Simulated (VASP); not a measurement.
Runs of VASP 6.6.1 on As2S. The structure is that of space group P6/mmm (No. 191), or close to it. The cells are those of the table. The cell was generated, and may not be a known phase.

```csv
task,cell,k mesh,gap on the mesh (eV),pressure (GPa),relaxed volume (Å³/atom)
relaxation of cell and atoms,"relaxed from a = 4.518, b = 4.518, c = 3.149 Å, angles 90.0, 90.0, 120.0°, 3 atoms",12 × 12 × 14,none,-0.1,18.77
single point,"a = 4.506, b = 4.506, c = 3.200 Å, angles 90.0, 90.0, 120.0°, 3 atoms",12 × 12 × 14,none,(a),-
relaxation of cell and atoms,"relaxed from a = 4.119, b = 4.119, c = 4.458 Å, angles 90.0, 90.0, 120.0°, 3 atoms",6 × 6 × 4,none,-0.1,18.78
single point,"a = 4.480, b = 4.480, c = 3.228 Å, angles 90.0, 90.0, 120.0°, 3 atoms",6 × 6 × 4,none,0.2,-
```

Alike in all rows: level PBE; potentials or basis VASP PAW PBE potentials, release 64 (As, S); no spin polarisation; cutoff (eV) 500; smearing gaussian 0.1 eV.

Q: Estimate the missing entries.

A: (a) 0.0.

Caveats: some runs use coarse meshes; a cell axis changed by over 15 % at a fixed basis, so the end point is rough (at least some runs).

A k mesh can miss the band edges, and the runs leave out spin-orbit coupling on As.

A gap of «none» marks levels without a gap at the run's occupations.

Wall-clock times with 3 atoms in the input: PBE single point (2 runs), 19 s to 1.9 min each; PBE cell relaxation (2 runs), 4.7 to 5.2 min each. They ran on one MPI rank of Intel Xeon (Emerald Rapids) or Intel Xeon 8481C. Launch command: `mpirun -np 1 vasp_std > vasp.out`. The times give a sense of scale, and aren't a controlled comparison. The hosts were shared, so the times are rough.
